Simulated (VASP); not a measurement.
# NbC (Fm-3m) in VASP: notebook

Aim: see how the results for NbC move with the level of theory and the settings. Levels: r2SCAN-based global hybrid with 15 % exact exchange, PBE-based global hybrid with 20 % exact exchange. Tasks: single point.

Everything below comes from runs of VASP 6.6.1. Logs are shortened: lines on timing, memory, paths and dates and some standing lists are left out, and cuts for length are marked.

## Step 1: The cell of the first run

The structure is cubic, space group Fm-3m (No. 225). Conventional cell: a = 4.400 Å, b = 4.400 Å, c = 4.400 Å, α = 90.00°, β = 90.00°, γ = 90.00°. Nb (site symmetry m-3m) has 6 C at 2.20 Å within 2.9 Å. C (site symmetry m-3m) has 6 Nb at 2.20 Å within 2.9 Å.

## Step 2: Single point, r2SCAN-based global hybrid with 15 % exact exchange

Input file POSCAR:

```
NbC
1.0
    0.0000000000      2.2000000000      2.2000000000
    2.2000000000      0.0000000000      2.2000000000
    2.2000000000      2.2000000000      0.0000000000
Nb C
1 1
Direct
    0.0000000000      0.0000000000      0.0000000000
    0.5000000000      0.5000000000      0.5000000000
```

Input file INCAR.step1:

```
PREC     = Accurate       # precision mode
ENCUT    = 580            # plane-wave cutoff, eV
EDIFF    = 1E-5           # SCF threshold, eV
ISMEAR   = 0              # smearing method
SIGMA    = 0.05           # smearing width, eV
LREAL    = F              # projectors in reciprocal space
LASPH    = T              # aspherical terms in the spheres
NELM     = 120            # most SCF steps
ALGO     = Normal         # electronic algorithm
ISIF     = 2              # what is computed and relaxed
LWAVE    = T              # write WAVECAR
LCHARG   = F              # write CHGCAR
NBANDS   = 16             # bands
GGA      = PE             # functional
GGA_COMPAT= F            
KPAR     = 4
```

Input file INCAR.step2:

```
PREC     = Accurate       # precision mode
ENCUT    = 580            # plane-wave cutoff, eV
EDIFF    = 1E-6           # SCF threshold, eV
ISMEAR   = 0              # smearing method
SIGMA    = 0.05           # smearing width, eV
LREAL    = F              # projectors in reciprocal space
LASPH    = T              # aspherical terms in the spheres
NELM     = 120            # most SCF steps
ALGO     = Normal         # electronic algorithm
ISIF     = 2              # what is computed and relaxed
LWAVE    = F              # write WAVECAR
LCHARG   = F              # write CHGCAR
METAGGA  = R2SCAN         # meta-GGA
LHFCALC  = T              # exact exchange
AEXX     = 0.15           # exact-exchange fraction
LMIXTAU  = T            
PRECFOCK = Normal       
NBANDS   = 16             # bands
ISTART   = 1            
GGA_COMPAT= F            
KPAR     = 4
```

Input file KPOINTS:

```
regular mesh
0
Gamma
  8 8 8
```

Potentials or basis: VASP PAW PBE potentials, release 64 (Nb_sv, C).

The run is started by

```sh
> cat potpaw_PBE.64/Nb_sv/POTCAR potpaw_PBE.64/C/POTCAR > POTCAR
> cp INCAR.step1 INCAR
> mpirun -np 4 vasp_std > vasp.out
> cp INCAR.step2 INCAR
> mpirun -np 4 vasp_std > vasp.out
```

OUTCAR:

```text
PREC = Accurate
   ENCUT = 580
   EDIFF = 1E-6
   ISMEAR = 0
   LREAL = F
   LASPH = T
   NELM = 120
   ISIF = 2
   METAGGA = R2SCAN
   LHFCALC = T
   AEXX = 0.15
   PRECFOCK = Normal
   ISTART = 1

 ion  position               nearest neighbor table
   1  0.000  0.000  0.000-   2 2.20   2 2.20   2 2.20   2 2.20   2 2.20   2 2.20
   2  0.500  0.500  0.500-   1 2.20   1 2.20   1 2.20   1 2.20   1 2.20   1 2.20

  LATTYP: Found a face centered cubic cell.
 ALAT       =     4.4000000000

  Lattice vectors:

 A1 = (   0.0000000000,   2.2000000000,   2.2000000000)
 A2 = (   2.2000000000,   0.0000000000,   2.2000000000)
 A3 = (   2.2000000000,   2.2000000000,   0.0000000000)

Analysis of symmetry for initial positions (statically):
=====================================================================
 Subroutine PRICEL returns:
 Original cell was already a primitive cell.

 Routine SETGRP: Setting up the symmetry group for a
 face centered cubic supercell.

 Subroutine GETGRP returns: Found 48 space group operations
 (whereof 48 operations were pure point group operations)
 out of a pool of 48 trial point group operations.

The static configuration has the point symmetry O_h .

Analysis of symmetry for dynamics (positions and initial velocities):
=====================================================================
 Subroutine PRICEL returns:
 Original cell was already a primitive cell.

 Routine SETGRP: Setting up the symmetry group for a
 face centered cubic supercell.

 Subroutine GETGRP returns: Found 48 space group operations
 (whereof 48 operations were pure point group operations)
 out of a pool of 48 trial point group operations.

The dynamic configuration has the point symmetry O_h .

 Subroutine INISYM returns: Found 48 space group operations
 (whereof 48 operations are pure point group operations),
 and found     1 'primitive' translations

----------------------------------------------------------------------------------------

                                     Primitive cell

  volume of cell :      21.2960

  direct lattice vectors                    reciprocal lattice vectors
     0.000000000  2.200000000  2.200000000    -0.227272727  0.227272727  0.227272727
     2.200000000  0.000000000  2.200000000     0.227272727 -0.227272727  0.227272727
     2.200000000  2.200000000  0.000000000     0.227272727  0.227272727 -0.227272727

  length of vectors
     3.111269837  3.111269837  3.111269837     0.393647911  0.393647911  0.393647911

  position of ions in fractional coordinates (direct lattice)
     0.000000000  0.000000000  0.000000000
     0.500000000  0.500000000  0.500000000

  ion indices of the primitive-cell ions
   primitive index   ion index
                 1           1
                 2           2

----------------------------------------------------------------------------------------

 KPOINTS: regular mesh

Automatic generation of k-mesh.
 Grid dimensions read from file:
 generate k-points for:    8    8    8

 Generating k-lattice:

  Cartesian coordinates                     Fractional coordinates (reciprocal lattice)
    -0.028409091  0.028409091  0.028409091     0.125000000  0.000000000  0.000000000
     0.028409091 -0.028409091  0.028409091     0.000000000  0.125000000  0.000000000
     0.028409091  0.028409091 -0.028409091     0.000000000  0.000000000  0.125000000

  Length of vectors
     0.049205989  0.049205989  0.049205989

  Shift w.r.t. Gamma in fractional coordinates (k-lattice)
     0.000000000  0.000000000  0.000000000

 Subroutine IBZKPT returns following result:
 ===========================================

 Found     29 irreducible k-points:

 Following reciprocal coordinates:
            Coordinates               Weight
  0.000000  0.000000  0.000000      1.000000
  0.125000  0.000000  0.000000      8.000000
  0.250000  0.000000  0.000000      8.000000
  0.375000  0.000000  0.000000      8.000000
  0.500000  0.000000  0.000000      4.000000
  0.125000  0.125000  0.000000      6.000000
[... 16 lines left out ...]
  0.500000  0.250000  0.125000     48.000000
 -0.375000  0.250000  0.125000     24.000000
 [... further k-points ...]
   k-points           NKPTS =     29   k-points in BZ     NKDIM =    512   number of bands    NBANDS=     16
   number of dos      NEDOS =    301   number of ions     NIONS =      2
   total plane-waves  NPLWV =  13824
   dimension x,y,z NGX =    24 NGY =   24 NGZ =   24
   dimension x,y,z NGXF=    48 NGYF=   48 NGZF=   48
   ions per type =               1   1
   NGX,Y,Z   is equivalent  to a cutoff of  12.82, 12.82, 12.82 a.u.
   NGXF,Y,Z  is equivalent  to a cutoff of  25.65, 25.65, 25.65 a.u.
 SYSTEM =  unknown system
   PREC   = accura    normal or accurate (medium, high low for compatibility)
   ISTART =      1    job   : 0-new  1-cont  2-samecut
   ICHARG =      0    charge: 1-file 2-atom 10-const
   ISPIN  =      1    spin polarized calculation?
   LNONCOLLINEAR =      F non collinear calculations
   LSORBIT =      F    spin-orbit coupling
   LASPH  =      T    aspherical Exc in radial PAW
   ENCUT  =  580.0 eV  42.63 Ry    6.53 a.u.   6.11  6.11  6.11*2*pi/ulx,y,z
   NELM   =    120;   NELMIN=  2; NELMDL=  0     # of ELM steps
   EDIFF  = 0.1E-05   stopping-criterion for ELM
   LREAL  =      F    real-space projection
   EDIFFG = 0.1E-04   stopping-criterion for IOM
   NSW    =      0    number of steps for IOM
   IBRION =     -1    ionic relax: 0-MD 1-quasi-New 2-CG
   NFREE  =      0    steps in history (QN), initial steepest desc. (CG)
   ISIF   =      2    stress and relaxation
   ISYM   =      3    0-nonsym 1-usesym 2-fastsym
   POTIM  = 0.5000    time-step for ionic-motion
   TEBEG  =    0.0;   TEEND  =   0.0 temperature during run
   PSTRESS=    0.0 pullay stress
   NELECT =      17.0000    total number of electrons
   NUPDOWN=      -1.0000    fix difference up-down
   EMIN   =  10.00;   EMAX   =-10.00  energy-range for DOS
   EFERMI =   0.00;   METHOD = LEGACY
   ISMEAR =     0;   SIGMA  =   0.05  broadening in eV -4-tet -1-fermi 0-gaus
   EFERMI_NEDOS =   21; number of points for ismear=-14 and -15
   IALGO  =     38    algorithm
   IMIX   =      1    mixing-type and parameters
     AMIX     =   0.40;   BMIX     =  1.00
     AMIX_MAG =   1.60;   BMIX_MAG =  1.00
  volume/ion in A,a.u.               =      10.65        71.86
  Fermi-wavevector in a.u.,A,eV,Ry     =   1.518653  2.869837 31.379197  2.306306
  Thomas-Fermi vector in A             =   2.627744
   LORBIT       =      0    0 simple, 1 ext, 2 COOP (PROOUT), +10 PAW based schemes
   METAGGA = R2SCAN    functional components
   LHFCALC =     T    Hartree Fock is set to
   PRECFOCK=normal    Normal, Fast or Accurate (Low or Medium for compatibility)
   ENCUT4O =  -1.0   cutoff for four orbital integrals eV
   NKREDX  =     1    reduce k-point grid by
   NKREDY  =     1    reduce k-point grid by
   NKREDZ  =     1    reduce k-point grid by
   AEXX    =    0.1500 exact exchange contribution
   HFSCREEN=    0.0000 screening length (either q_TF or 0.3 A-1)
   HFSCREENC=   0.0000 screening length for correlation (either q_TF or 0.3 A-1)
   ENCUTFOCK=  -1.0 apply spherical cutoff to Coloumb kernel
   IVDW    =     0    specifies the selected vdW correction
   LEPSILON=     F    determine dielectric tensor
   LRPA    =     F    only Hartree local field effects (RPA)
 non-spin polarized calculation
 Gauss-broadening in eV      SIGMA  =   0.05
  energy-cutoff  :      580.00
  volume of cell :       21.30
 maximum number of plane-waves:       692
  NGX = 20; NGY = 20; NGZ = 20

 number of electron      17.0000002 magnetization

 Free energy of the ion-electron system (eV)
  ---------------------------------------------------
  ext. energy  EPLUGINS =         0.00000000
  ---------------------------------------------------
  free energy    TOTEN  =       -36.65003388 eV

  energy without entropy =      -36.64871156  energy(sigma->0) =      -36.64937272

 E-fermi :  13.7553     XC(G=0): -12.4303

 val. band max:       13.2438738291   @ k =   0.3750   0.1250   0.0000
 cond. band min:      13.7552857672   @ k =  -0.2500   0.1250   0.0000
 fundamental gap:      0.5114119381
 Fermi energy:        13.7552857654

 k-point     1 :       0.0000    0.0000    0.0000
  band No.  band energies     occupation
      1     -46.5316      2.00000
      2     -20.7166      2.00000
      3     -20.7166      2.00000
      4     -20.7166      2.00000
      5      -2.4184      2.00000
      6      11.7328      2.00000
[... 8 lines left out ...]
     15      24.5033      0.00000
     16      38.0742      0.00000

 k-point     2 :       0.1250    0.0000    0.0000
  band No.  band energies     occupation
      1     -46.5098      2.00000
      2     -20.8954      2.00000
      3     -20.7320      2.00000
      4     -20.7320      2.00000
      5      -1.9613      2.00000
      6       9.9834      2.00000
[... 8 lines left out ...]
     15      25.5398      0.00000
     16      35.6297      0.00000

 k-point     3 :       0.2500    0.0000    0.0000
  band No.  band energies     occupation
      1     -46.4568      2.00000
      2     -21.3075      2.00000
      3     -20.7687      2.00000
      4     -20.7687      2.00000
      5      -0.7580      2.00000
      6       7.6092      2.00000
[... 8 lines left out ...]
     15      27.6395      0.00000
     16      32.5734      0.00000

 k-point     4 :       0.3750    0.0000    0.0000
  band No.  band energies     occupation
      1     -46.4033      2.00000
      2     -21.6965      2.00000
      3     -20.8045      2.00000
      4     -20.8045      2.00000
      5       0.7904      2.00000
      6       5.4759      2.00000
[... 8 lines left out ...]
     15      29.0069      0.00000
     16      29.0069      0.00000

 k-point     5 :       0.5000    0.0000    0.0000
  band No.  band energies     occupation
      1     -46.3809      2.00000
      2     -21.8517      2.00000
      3     -20.8190      2.00000
      4     -20.8190      2.00000
      5       1.8272      2.00000
      6       4.2765      2.00000
[... 8 lines left out ...]
     15      27.3356      0.00000
     16      27.3356      0.00000

 k-point     6 :       0.1250    0.1250    0.0000
  band No.  band energies     occupation
      1     -46.5025      2.00000
      2     -20.8800      2.00000
      3     -20.7741      2.00000
      4     -20.7741      2.00000
      5      -1.8415      2.00000
      6       9.1044      2.00000
[... 8 lines left out ...]
     15      25.8921      0.00000
     16      35.1194      0.00000
[... 267 lines left out ...]
 k-point    21 :       0.5000    0.5000    0.0000
  band No.  band energies     occupation
      1     -46.3304      2.00000
      2     -21.6988      2.00000
      3     -21.0984      2.00000
      4     -21.0984      2.00000
      5      -1.0475      2.00000
      6       8.3038      2.00000
[... 8 lines left out ...]
     15      27.5610      0.00000
     16      33.8695      0.00000

 k-point    22 :       0.3750    0.2500    0.1250
  band No.  band energies     occupation
      1     -46.4170      2.00000
      2     -21.3821      2.00000
      3     -20.9847      2.00000
      4     -20.8296      2.00000
      5      -0.2853      2.00000
      6       6.4844      2.00000
[... 8 lines left out ...]
     15      28.4037      0.00000
     16      29.9460      0.00000

 k-point    23 :       0.5000    0.2500    0.1250
  band No.  band energies     occupation
      1     -46.3737      2.00000
      2     -21.5899      2.00000
      3     -21.0913      2.00000
      4     -20.8849      2.00000
      5       0.4416      2.00000
      6       5.8779      2.00000
[... 8 lines left out ...]
     15      28.3727      0.00000
     16      29.2771      0.00000

 k-point    24 :      -0.3750    0.2500    0.1250
  band No.  band energies     occupation
      1     -46.3557      2.00000
      2     -21.6803      2.00000
      3     -21.1181      2.00000
      4     -20.9188      2.00000
      5       0.7488      2.00000
      6       5.5909      2.00000
[... 8 lines left out ...]
     15      28.5520      0.00000
     16      29.8260      0.00000

 [... further k-points ...]

------------------------ aborting loop because EDIFF is reached ----------------------------------------

  FORCE on cell =-STRESS in cart. coord.  units (eV):
  Direction    XX          YY          ZZ          XY          YZ          ZX
  --------------------------------------------------------------------------------------
  -------------------------------------------------------------------------------------
  Total        2.0056073      2.0056073      2.0056073     -0.0000000     -0.0000000      0.0000000
  in kB      150.8893017    150.8893017    150.8893017     -0.0000000     -0.0000000      0.0000000
  external PRESSURE =     150.8893017 kB  Pullay stress =       0.0000000 kB

 VOLUME and BASIS-vectors are now :
 -----------------------------------------------------------------------------
  energy-cutoff  :      580.00
  volume of cell :       21.30
      direct lattice vectors                 reciprocal lattice vectors
     0.000000000  2.200000000  2.200000000    -0.227272727  0.227272727  0.227272727
     2.200000000  0.000000000  2.200000000     0.227272727 -0.227272727  0.227272727
     2.200000000  2.200000000  0.000000000     0.227272727  0.227272727 -0.227272727

 POSITION                                       TOTAL-FORCE (eV/Angst)
 -----------------------------------------------------------------------------------
      0.00000      0.00000      0.00000         0.000000     -0.000000      0.000000
      2.20000      2.20000      2.20000        -0.000000      0.000000     -0.000000
 -----------------------------------------------------------------------------------
    total drift:                                0.000000      0.000000      0.000000

  FREE ENERGIE OF THE ION-ELECTRON SYSTEM (eV)
  ---------------------------------------------------
  free  energy   TOTEN  =       -36.6500338808 eV

  energy  without entropy=      -36.6487115611  energy(sigma->0) =      -36.64937272
```

Run time: 52 min. Hardware: 4 MPI ranks of Oxide Virtual Turin-like, shared host; peak memory 0.15 GiB.

Results:

```
Free energy            : -36.6500 eV
Pressure               : 15.1 GPa
Band gap on the k mesh : zero (an odd number of electrons rules out a gap without spin polarisation)
```

Levels at points of the mesh, in eV from the Fermi level:
```csv
k point,band 7,band 8,band 9,band 10,band 11,band 12
"(0.00, 0.00, 0.00)",-2.02,-2.02,-0.95,-0.95,-0.95,0.30
"(0.50, 0.00, 0.00)",-6.77,-6.77,2.64,2.64,4.36,6.32
"(0.50, 0.50, 0.00)",-5.17,-2.30,-2.30,2.26,3.93,3.93
```

Caveat: the cell stands under pressure; the PAW data sets were made with another functional, which shifts forces and pressure a little; an odd number of electrons without spin polarisation forces a metal; a magnetic or distorted state may lie lower.

(Continued in part 2 of 2.)

The gap in the log of VASP goes by the Fermi energy; the results here count the filled bands.